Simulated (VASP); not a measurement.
Runs of VASP 6.6.1 on AlGa. The structure is that of space group Fm-3m (No. 225), or close to it. The cells are those of the table. The cell was generated, and may not be a known phase.

| task | cell | k mesh | gap on the mesh (eV) | pressure (GPa) | relaxed volume (Å³/atom) |
| --- | --- | --- | --- | --- | --- |
| relaxation of cell and atoms | relaxed from a = 3.584 Å, angles 60.0°, 2 atoms | 6 × 6 × 6 | none | 0.1 | 19.44 |
| single point | a = 3.812 Å, angles 60.0°, 2 atoms | 18 × 18 × 18 | none | 0.0 | - |
| single point | a = 3.584 Å, angles 60.0°, 2 atoms | 6 × 6 × 6 | none | (a) | - |
| relaxation of cell and atoms | relaxed from a = 3.801 Å, angles 60.0°, 2 atoms | 18 × 18 × 18 | none | 0.0 | 19.59 |
| single point | a = 3.801 Å, angles 60.0°, 2 atoms | 6 × 6 × 6 | none | 0.2 | - |

Alike in all rows: level PBE; potentials or basis VASP PAW PBE potentials, release 64 (Al, Ga_d); no spin polarisation; cutoff (eV) 500; smearing gaussian 0.1 eV.

Estimate the missing entries.

(a) 15.0.

Caveats: the volume moved by over 15 % at a fixed basis, so the end points are rough (at least some runs); the cell stands under pressure (at least some runs).

A k mesh can miss the band edges, and the runs leave out spin-orbit coupling on Ga.

A gap of «none» marks levels without a gap at the run's occupations.

Wall time of the runs with 2 atoms in the input: PBE single point (3 runs), 7.5 to 96 s each; PBE cell relaxation (2 runs), 21 to 99 s each. They ran on one MPI rank of Intel Xeon (Emerald Rapids) or Intel Xeon 8481C. Launch command: `mpirun -np 1 vasp_std > vasp.out`. Each time covers all that its run computed. The hosts were shared, so the times are rough.
